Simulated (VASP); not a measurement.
# La3H (Fm-3m) in VASP: single point with PBE

Aim: the single point of La3H with PBE.

Everything below comes from runs of VASP 6.6.1. Logs are shortened: lines on timing, memory, paths and dates and some standing lists are left out, and cuts for length are marked.

## (1) The cell of the first run

Symmetry: Fm-3m, No. 225, cubic system. Conventional cell: a = 7.693 Å, b = 7.693 Å, c = 7.693 Å, α = 90.00°, β = 90.00°, γ = 90.00°. La (site symmetry -43m) has 10 La at 3.33 to 3.85 Å and 4 H at 3.33 Å within 4.4 Å. La (site symmetry m-3m) has 8 La at 3.33 Å and 6 H at 3.85 Å within 4.4 Å. H (site symmetry m-3m) has 14 La at 3.33 to 3.85 Å within 4.4 Å.

## (2) Single point, PBE

INCAR reads:

```
SYSTEM = La3H
PREC = Accurate
ENCUT = 500
EDIFF = 1E-6
ISMEAR = 0
SIGMA = 0.1
LREAL = .FALSE.
LASPH = .TRUE.
NELM = 200
ALGO = Normal
ISIF = 2
LWAVE = .FALSE.
LCHARG = .FALSE.
GGA = PE
NBANDS = 25
GGA_COMPAT = .FALSE.
LMAXMIX = 6
```

KPOINTS reads:

```
regular mesh
0
G
  10 10 10
  0 0 0
```

POSCAR reads:

```
La3H
1.0
    0.0000000000      3.8466716836      3.8466716836
    3.8466716836      0.0000000000      3.8466716836
    3.8466716836      3.8466716836      0.0000000000
La H
3 1
Direct
    0.2500000000      0.2500000000      0.2500000000
    0.7500000000      0.7500000000      0.7500000000
    0.5000000000      0.5000000000      0.5000000000
    0.0000000000      0.0000000000      0.0000000000
```

Potentials or basis: VASP PAW PBE potentials, release 64 (La, H).

Launch:

```bash
cat potpaw_PBE.64/La/POTCAR potpaw_PBE.64/H/POTCAR > POTCAR
mpirun -np 1 vasp_std > vasp.out
```

OUTCAR:

```text
SYSTEM = La3H
   PREC = Accurate
   ENCUT = 500
   EDIFF = 1E-6
   ISMEAR = 0
   LREAL = .FALSE.
   LASPH = .TRUE.
   NELM = 200
   ISIF = 2
   GGA = PE

 ion  position               nearest neighbor table
   1  0.250  0.250  0.250-   3 3.33   3 3.33   3 3.33   3 3.33
   2  0.750  0.750  0.750-   3 3.33   3 3.33   3 3.33   3 3.33
   3  0.500  0.500  0.500-   1 3.33   1 3.33   1 3.33   2 3.33   2 3.33   2 3.33   2 3.33   1 3.33

   4  0.000  0.000  0.000-

  LATTYP: Found a face centered cubic cell.
 ALAT       =     7.6933433672

  Lattice vectors:

 A1 = (   0.0000000000,   3.8466716836,   3.8466716836)
 A2 = (   3.8466716836,   0.0000000000,   3.8466716836)
 A3 = (   3.8466716836,   3.8466716836,   0.0000000000)

Analysis of symmetry for initial positions (statically):
=====================================================================
 Subroutine PRICEL returns:
 Original cell was already a primitive cell.

 Routine SETGRP: Setting up the symmetry group for a
 face centered cubic supercell.

 Subroutine GETGRP returns: Found 48 space group operations
 (whereof 48 operations were pure point group operations)
 out of a pool of 48 trial point group operations.

The static configuration has the point symmetry O_h .

Analysis of symmetry for dynamics (positions and initial velocities):
=====================================================================
 Subroutine PRICEL returns:
 Original cell was already a primitive cell.

 Routine SETGRP: Setting up the symmetry group for a
 face centered cubic supercell.

 Subroutine GETGRP returns: Found 48 space group operations
 (whereof 48 operations were pure point group operations)
 out of a pool of 48 trial point group operations.

The dynamic configuration has the point symmetry O_h .

 Subroutine INISYM returns: Found 48 space group operations
 (whereof 48 operations are pure point group operations),
 and found     1 'primitive' translations

----------------------------------------------------------------------------------------

                                     Primitive cell

  volume of cell :     113.8375

  direct lattice vectors                    reciprocal lattice vectors
     0.000000000  3.846671684  3.846671684    -0.129982499  0.129982499  0.129982499
     3.846671684  0.000000000  3.846671684     0.129982499 -0.129982499  0.129982499
     3.846671684  3.846671684  0.000000000     0.129982499  0.129982499 -0.129982499

  length of vectors
     5.440015265  5.440015265  5.440015265     0.225136293  0.225136293  0.225136293

  position of ions in fractional coordinates (direct lattice)
     0.250000000  0.250000000  0.250000000
     0.750000000  0.750000000  0.750000000
     0.500000000  0.500000000  0.500000000
     0.000000000  0.000000000  0.000000000

  ion indices of the primitive-cell ions
   primitive index   ion index
                 1           1
                 2           2
                 3           3
                 4           4

----------------------------------------------------------------------------------------

 KPOINTS: regular mesh

Automatic generation of k-mesh.
 Grid dimensions read from file:
 generate k-points for:   10   10   10

 Generating k-lattice:

  Cartesian coordinates                     Fractional coordinates (reciprocal lattice)
    -0.012998250  0.012998250  0.012998250     0.100000000  0.000000000  0.000000000
     0.012998250 -0.012998250  0.012998250     0.000000000  0.100000000  0.000000000
     0.012998250  0.012998250 -0.012998250     0.000000000  0.000000000  0.100000000

  Length of vectors
     0.022513629  0.022513629  0.022513629

  Shift w.r.t. Gamma in fractional coordinates (k-lattice)
     0.000000000  0.000000000  0.000000000

 Subroutine IBZKPT returns following result:
 ===========================================

 Found     47 irreducible k-points:

 Following reciprocal coordinates:
            Coordinates               Weight
  0.000000  0.000000  0.000000      1.000000
  0.100000  0.000000  0.000000      8.000000
  0.200000  0.000000  0.000000      8.000000
  0.300000  0.000000  0.000000      8.000000
  0.400000  0.000000  0.000000      8.000000
  0.500000  0.000000  0.000000      4.000000
[... 16 lines left out ...]
  0.300000  0.300000  0.000000      6.000000
  0.400000  0.300000  0.000000     24.000000
 [... further k-points ...]
   k-points           NKPTS =     47   k-points in BZ     NKDIM =     47   number of bands    NBANDS=     25
   number of dos      NEDOS =    301   number of ions     NIONS =      4
   total plane-waves  NPLWV =  64000
   dimension x,y,z NGX =    40 NGY =   40 NGZ =   40
   dimension x,y,z NGXF=    80 NGYF=   80 NGZF=   80
   ions per type =               3   1
   NGX,Y,Z   is equivalent  to a cutoff of  12.22, 12.22, 12.22 a.u.
   NGXF,Y,Z  is equivalent  to a cutoff of  24.45, 24.45, 24.45 a.u.
 SYSTEM =  La3H
   PREC   = accura    normal or accurate (medium, high low for compatibility)
   ISTART =      0    job   : 0-new  1-cont  2-samecut
   ICHARG =      2    charge: 1-file 2-atom 10-const
   ISPIN  =      1    spin polarized calculation?
   LNONCOLLINEAR =      F non collinear calculations
   LSORBIT =      F    spin-orbit coupling
   LASPH  =      T    aspherical Exc in radial PAW
   ENCUT  =  500.0 eV  36.75 Ry    6.06 a.u.   9.92  9.92  9.92*2*pi/ulx,y,z
   NELM   =    200;   NELMIN=  2; NELMDL= -5     # of ELM steps
   EDIFF  = 0.1E-05   stopping-criterion for ELM
   LREAL  =      F    real-space projection
   EDIFFG = 0.1E-04   stopping-criterion for IOM
   NSW    =      0    number of steps for IOM
   IBRION =     -1    ionic relax: 0-MD 1-quasi-New 2-CG
   NFREE  =      0    steps in history (QN), initial steepest desc. (CG)
   ISIF   =      2    stress and relaxation
   ISYM   =      2    0-nonsym 1-usesym 2-fastsym
   POTIM  = 0.5000    time-step for ionic-motion
   TEBEG  =    0.0;   TEEND  =   0.0 temperature during run
   PSTRESS=    0.0 pullay stress
   NELECT =      34.0000    total number of electrons
   NUPDOWN=      -1.0000    fix difference up-down
   EMIN   =  10.00;   EMAX   =-10.00  energy-range for DOS
   EFERMI =   0.00;   METHOD = LEGACY
   ISMEAR =     0;   SIGMA  =   0.10  broadening in eV -4-tet -1-fermi 0-gaus
   EFERMI_NEDOS =   21; number of points for ismear=-14 and -15
   IALGO  =     38    algorithm
   IMIX   =      4    mixing-type and parameters
     AMIX     =   0.40;   BMIX     =  1.00
     AMIX_MAG =   1.60;   BMIX_MAG =  1.00
  volume/ion in A,a.u.               =      28.46       192.05
  Fermi-wavevector in a.u.,A,eV,Ry     =   1.094307  2.067941 16.293096  1.197509
  Thomas-Fermi vector in A             =   2.230610
   LORBIT       =      0    0 simple, 1 ext, 2 COOP (PROOUT), +10 PAW based schemes
   GGA     = PE    functional components
   LHFCALC =     F    Hartree Fock is set to
   AEXX    =    0.0000 exact exchange contribution
   IVDW    =     0    specifies the selected vdW correction
   LEPSILON=     F    determine dielectric tensor
   LRPA    =     F    only Hartree local field effects (RPA)
 non-spin polarized calculation
 Gauss-broadening in eV      SIGMA  =   0.10
  energy-cutoff  :      500.00
  volume of cell :      113.84
 maximum number of plane-waves:      2906
   NGX = 19   NGY = 19   NGZ = 19

 number of electron      34.0000006 magnetization

 Free energy of the ion-electron system (eV)
  ---------------------------------------------------
  ext. energy  EPLUGINS =         0.00000000
  ---------------------------------------------------
  free energy    TOTEN  =       -15.45817868 eV

  energy without entropy =      -15.39647701  energy(sigma->0) =      -15.42732785

 E-fermi :   7.6171     XC(G=0):  -9.5464

 val. band max:        7.6082815515   @ k =   0.5000   0.2000   0.0000
 cond. band min:       7.6178623539   @ k =   0.5000   0.4000   0.1000
 fundamental gap:      0.0095808024
 Fermi energy:         7.6171256371

 k-point     1 :       0.0000    0.0000    0.0000
  band No.  band energies     occupation
      1     -25.3539      2.00000
      2     -24.9778      2.00000
      3     -24.6631      2.00000
      4      -9.3714      2.00000
      5      -9.3714      2.00000
      6      -9.3714      2.00000
[... 17 lines left out ...]
     24       9.2767      0.00000
     25       9.3036      0.00000

 k-point     2 :       0.1000    0.0000    0.0000
  band No.  band energies     occupation
      1     -25.3411      2.00000
      2     -24.9815      2.00000
      3     -24.6738      2.00000
      4      -9.4562      2.00000
      5      -9.4175      2.00000
      6      -9.4175      2.00000
[... 17 lines left out ...]
     24       9.2754      0.00000
     25       9.2879      0.00000

 k-point     3 :       0.2000    0.0000    0.0000
  band No.  band energies     occupation
      1     -25.3047      2.00000
      2     -24.9924      2.00000
      3     -24.7035      2.00000
      4      -9.5409      2.00000
      5      -9.4992      2.00000
      6      -9.4992      2.00000
[... 17 lines left out ...]
     24       9.2209      0.00000
     25       9.3211      0.00000

 k-point     4 :       0.3000    0.0000    0.0000
  band No.  band energies     occupation
      1     -25.2507      2.00000
      2     -25.0107      2.00000
      3     -24.7445      2.00000
      4      -9.5713      2.00000
      5      -9.5713      2.00000
      6      -9.5606      2.00000
[... 17 lines left out ...]
     24       9.2379      0.00000
     25       9.3406      0.00000
[... 477 lines left out ...]
 k-point    22 :      -0.2000    0.2000    0.0000
  band No.  band energies     occupation
      1     -25.2320      2.00000
      2     -25.0129      2.00000
      3     -24.7628      2.00000
      4      -9.6461      2.00000
      5      -9.6013      2.00000
      6      -9.5631      2.00000
[... 17 lines left out ...]
     24       9.2795      0.00000
     25       9.4896      0.00000

 k-point    23 :       0.3000    0.3000    0.0000
  band No.  band energies     occupation
      1     -25.2145      2.00000
      2     -25.0104      2.00000
      3     -24.7843      2.00000
      4      -9.7997      2.00000
      5      -9.7997      2.00000
      6      -9.3122      2.00000
[... 17 lines left out ...]
     24       9.2196      0.00000
     25       9.2212      0.00000

 k-point    24 :       0.4000    0.3000    0.0000
  band No.  band energies     occupation
      1     -25.1678      2.00000
      2     -25.0201      2.00000
      3     -24.8247      2.00000
      4      -9.8425      2.00000
      5      -9.8366      2.00000
      6      -9.3110      2.00000
[... 17 lines left out ...]
     24       9.2518      0.00000
     25       9.3740      0.00000

 [... further k-points ...]

------------------------ aborting loop because EDIFF is reached ----------------------------------------

  FORCE on cell =-STRESS in cart. coord.  units (eV):
  Direction    XX          YY          ZZ          XY          YZ          ZX
  --------------------------------------------------------------------------------------
  -------------------------------------------------------------------------------------
  Total       -0.0463331     -0.0463331     -0.0463331      0.0000000     -0.0000000      0.0000000
  in kB       -0.6521041     -0.6521041     -0.6521041      0.0000000     -0.0000000      0.0000000
  external PRESSURE =      -0.6521041 kB  Pullay stress =       0.0000000 kB

 VOLUME and BASIS-vectors are now :
 -----------------------------------------------------------------------------
  energy-cutoff  :      500.00
  volume of cell :      113.84
      direct lattice vectors                 reciprocal lattice vectors
     0.000000000  3.846671684  3.846671684    -0.129982499  0.129982499  0.129982499
     3.846671684  0.000000000  3.846671684     0.129982499 -0.129982499  0.129982499
     3.846671684  3.846671684  0.000000000     0.129982499  0.129982499 -0.129982499

 POSITION                                       TOTAL-FORCE (eV/Angst)
 -----------------------------------------------------------------------------------
      1.92334      1.92334      1.92334         0.000000     -0.000000      0.000000
      5.77001      5.77001      5.77001         0.000000     -0.000000     -0.000000
      3.84667      3.84667      3.84667        -0.000000      0.000000     -0.000000
      0.00000      0.00000      0.00000        -0.000000      0.000000     -0.000000
 -----------------------------------------------------------------------------------
    total drift:                               -0.000000      0.000000      0.000000

  FREE ENERGIE OF THE ION-ELECTRON SYSTEM (eV)
  ---------------------------------------------------
  free  energy   TOTEN  =       -15.4581786804 eV

  energy  without entropy=      -15.3964770149  energy(sigma->0) =      -15.42732785
```

Run time: 2.4 min. Hardware: 1 thread of Intel Xeon (Emerald Rapids), shared host; peak memory 0.32 GiB.

Results:

```
Free energy            : -15.4582 eV
Pressure               : -0.1 GPa
Band gap on the k mesh : zero (bands 17 and 18 overlap by 0.29 eV)
```

Levels at points of the mesh, in eV from the Fermi level:
```csv
k point,band 15,band 16,band 17,band 18,band 19,band 20
"(0.00, 0.00, 0.00)",-1.67,0.21,0.21,0.21,0.54,1.25
"(0.50, 0.00, 0.00)",-0.74,-0.74,-0.08,0.12,0.12,0.72
"(0.50, 0.50, 0.00)",-0.50,-0.47,-0.09,0.03,0.03,0.55
```

Caveat: spin-orbit coupling is left out, which moves the levels of the heavy elements.
